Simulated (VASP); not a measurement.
# FeSi (P2_13) in VASP: notebook, part 2 of 2

VASP 6.6.1.

### Step 3. Relaxation of the atoms, PBE (11.66 Å³/atom)

This run uses another cell than the first one, of 11.66 Å³/atom.

The input, INCAR:

```
PREC = Accurate
ENCUT = 520
EDIFF = 1E-6
ISMEAR = 0
SIGMA = 0.01
LREAL = F
LASPH = T
NELM = 60
ALGO = Normal
ISIF = 2
LWAVE = F
LCHARG = F
GGA = PE
IBRION = 2
NSW = 50
EDIFFG = -0.01
```

The input, KPOINTS:

```
Automatic mesh
0
Gamma
  8 8 8
```

The input, POSCAR:

```
FeSi
1.0
    4.5352068950      0.0000000000      0.0000000000
    0.0000000000      4.5352068950      0.0000000000
    0.0000000000      0.0000000000      4.5352068950
Fe Si
4 4
Direct
    0.1345067757      0.1345067757      0.1345067757
    0.3654932243      0.8654932243      0.6345067757
    0.6345067757      0.3654932243      0.8654932243
    0.8654932243      0.6345067757      0.3654932243
    0.8400466275      0.8400466275      0.8400466275
    0.6599533725      0.1599533725      0.3400466275
    0.3400466275      0.6599533725      0.1599533725
    0.1599533725      0.3400466275      0.6599533725
```

Potentials or basis: VASP PAW PBE potentials, release 64 (Fe, Si).

Command:

```sh
cat potpaw_PBE.64/Fe/POTCAR potpaw_PBE.64/Si/POTCAR > POTCAR
mpirun -np 1 vasp_std > vasp.out
```

OUTCAR:

```text
PREC = Accurate
   ENCUT = 520
   EDIFF = 1E-6
   ISMEAR = 0
   LREAL = F
   LASPH = T
   NELM = 60
   ISIF = 2
   GGA = PE
   IBRION = 2
   NSW = 50
   EDIFFG = -0.01

 ion  position               nearest neighbor table
   1  0.135  0.135  0.135-   5 2.31   6 2.35   7 2.35   8 2.35   7 2.56   8 2.56   6 2.56   3 2.78
                             4 2.78   2 2.78   2 2.78   4 2.78   3 2.78
   2  0.365  0.865  0.635-   6 2.31   5 2.35   7 2.35   8 2.35   7 2.56   8 2.56   5 2.56   1 2.78
                             1 2.78   3 2.78   3 2.78   4 2.78   4 2.78
   3  0.635  0.365  0.865-   7 2.31   6 2.35   5 2.35   8 2.35   8 2.56   6 2.56   5 2.56   1 2.78
                             4 2.78   2 2.78   2 2.78   4 2.78   1 2.78
   4  0.865  0.635  0.365-   8 2.31   6 2.35   7 2.35   5 2.35   6 2.56   5 2.56   7 2.56   1 2.78
                             3 2.78   2 2.78   1 2.78   2 2.78   3 2.78
   5  0.840  0.840  0.840-   1 2.31   2 2.35   3 2.35   4 2.35   3 2.56   4 2.56   2 2.56   6 2.81
                             7 2.81   8 2.81   6 2.81   8 2.81   7 2.81
   6  0.660  0.160  0.340-   2 2.31   1 2.35   3 2.35   4 2.35   3 2.56   4 2.56   1 2.56   8 2.81
                             5 2.81   5 2.81   7 2.81   7 2.81   8 2.81
   7  0.340  0.660  0.160-   3 2.31   2 2.35   1 2.35   4 2.35   4 2.56   2 2.56   1 2.56   8 2.81
                             5 2.81   8 2.81   6 2.81   6 2.81   5 2.81
   8  0.160  0.340  0.660-   4 2.31   2 2.35   3 2.35   1 2.35   2 2.56   1 2.56   3 2.56   7 2.81
                             5 2.81   7 2.81   5 2.81   6 2.81   6 2.81

  LATTYP: Found a simple cubic cell.
 ALAT       =     4.5352068950

  Lattice vectors:
[... 204 lines left out ...]
  in kB     -113.6255506   -113.6255506   -113.6255506      0.0000000      0.0000000      0.0000000
  external PRESSURE =    -113.6255506 kB  Pullay stress =       0.0000000 kB
[... 113 lines left out ...]
--------------------------------------- Ionic step        4  -------------------------------------------

 number of electron      47.9999984 magnetization

 Free energy of the ion-electron system (eV)
  ---------------------------------------------------
  ext. energy  EPLUGINS =         0.00000000
  ---------------------------------------------------
  free energy    TOTEN  =       -58.59176895 eV

  energy without entropy =      -58.59176895  energy(sigma->0) =      -58.59176895

 E-fermi :   9.0649     XC(G=0): -12.5094

 val. band max:        8.9749042016   @ k =  -0.1250   0.2500   0.0000
 cond. band min:       9.1387029753   @ k =   0.2500   0.2500   0.0000
 fundamental gap:      0.1637987736
 Fermi energy:         9.0648754701

 k-point     1 :       0.0000    0.0000    0.0000
  band No.  band energies     occupation
      1      -3.7942      2.00000
      2       1.3593      2.00000
      3       1.3593      2.00000
      4       1.3593      2.00000
      5       4.1735      2.00000
      6       4.1735      2.00000
[... 757 lines left out ...]
     28      10.9196      0.00000
     29      11.2111      0.00000

 [... further k-points ...]

------------------------ aborting loop because EDIFF is reached ----------------------------------------

  FORCE on cell =-STRESS in cart. coord.  units (eV):
  Direction    XX          YY          ZZ          XY          YZ          ZX
  --------------------------------------------------------------------------------------
  -------------------------------------------------------------------------------------
  Total       -6.4420002     -6.4420002     -6.4420002      0.0000000      0.0000000     -0.0000000
  in kB     -110.6470919   -110.6470919   -110.6470919      0.0000000      0.0000000     -0.0000000
  external PRESSURE =    -110.6470919 kB  Pullay stress =       0.0000000 kB
[... 23 lines left out ...]
  FREE ENERGIE OF THE ION-ELECTRON SYSTEM (eV)
  ---------------------------------------------------
  free  energy   TOTEN  =       -58.5917689451 eV

  energy  without entropy=      -58.5917689451  energy(sigma->0) =      -58.59176895

 reached required accuracy - stopping structural energy minimisation
```

CONTCAR:

```text
FeSi
   1.00000000000000
     4.5352068950000000    0.0000000000000000    0.0000000000000000
     0.0000000000000000    4.5352068950000000    0.0000000000000000
     0.0000000000000000    0.0000000000000000    4.5352068950000000
  Fe              Si
     4     4
Direct
     0.1333330939502120    0.1333330939502120    0.1333330939502120
     0.3666669060497881    0.8666669060497880    0.6333330939502120
     0.6333330939502120    0.3666669060497881    0.8666669060497880
     0.8666669060497880    0.6333330939502120    0.3666669060497881
     0.8393563180217579    0.8393563180217579    0.8393563180217579
     0.6606436819782421    0.1606436819782421    0.3393563180217579
     0.3393563180217579    0.6606436819782421    0.1606436819782421
     0.1606436819782421    0.3393563180217579    0.6606436819782421

  0.00000000E+00  0.00000000E+00  0.00000000E+00
  0.00000000E+00  0.00000000E+00  0.00000000E+00
  0.00000000E+00  0.00000000E+00  0.00000000E+00
  0.00000000E+00  0.00000000E+00  0.00000000E+00
  0.00000000E+00  0.00000000E+00  0.00000000E+00
  0.00000000E+00  0.00000000E+00  0.00000000E+00
  0.00000000E+00  0.00000000E+00  0.00000000E+00
  0.00000000E+00  0.00000000E+00  0.00000000E+00
```

It took 5.6 min on 1 thread of Intel Xeon 8481C, shared host; peak memory 0.27 GiB.

Results:

| Item | Value |
| --- | --- |
| Free energy | -58.5918 eV |
| Energy gained by relaxing | 0.3 meV/atom |
| Ionic steps | 4 |
| Pressure after relaxing | -11.1 GPa |
| Largest force after relaxing | 0.009 eV/Å |
| Band gap on the k mesh | 0.16 eV (least direct gap 0.17 eV) |

Forces on the atoms (eV/Å):
```
Fe  -0.004 -0.004 -0.004
Fe   0.004  0.004 -0.004
Fe  -0.004  0.004  0.004
Fe   0.004 -0.004  0.004
Si   0.005  0.005  0.005
Si  -0.005 -0.005  0.005
Si   0.005 -0.005 -0.005
Si  -0.005  0.005 -0.005
```

Step by step:
| step | energy change (eV) | largest force (eV/Å) | pressure (GPa) |
| --- | --- | --- | --- |
| 1 | 0.0000 | 0.0855 | -11.36 |
| 2 | -0.0015 | 0.0496 | -11.18 |
| 3 | -0.0021 | 0.0117 | -11.02 |
| 4 | -0.0022 | 0.0090 | -11.06 |

Final structure:
```
Fe Si
1.0
     4.53521    0.00000    0.00000
     0.00000    4.53521    0.00000
     0.00000    0.00000    4.53521
Fe Si
4 4
Direct
  0.13333 0.13333 0.13333
  0.36667 0.86667 0.63333
  0.63333 0.36667 0.86667
  0.86667 0.63333 0.36667
  0.83936 0.83936 0.83936
  0.66064 0.16064 0.33936
  0.33936 0.66064 0.16064
  0.16064 0.33936 0.66064
```

Levels at points of the mesh, in eV from the valence-band top:
| k point | band 21 | band 22 | band 23 | band 24 | band 25 | band 26 | band 27 | band 28 |
| --- | --- | --- | --- | --- | --- | --- | --- | --- |
| (0.00, 0.00, 0.00) | -0.26 | -0.26 | -0.03 | -0.03 | 0.61 | 0.61 | 0.61 | 2.78 |
| (0.50, 0.00, 0.00) | -0.34 | -0.34 | -0.01 | -0.01 | 0.20 | 0.20 | 1.62 | 1.62 |
| (0.50, 0.50, 0.00) | -0.94 | -0.94 | -0.32 | -0.32 | 0.61 | 0.61 | 1.20 | 1.20 |
| (0.50, 0.50, 0.50) | -0.60 | -0.60 | -0.60 | -0.60 | 0.47 | 0.47 | 0.47 | 0.47 |
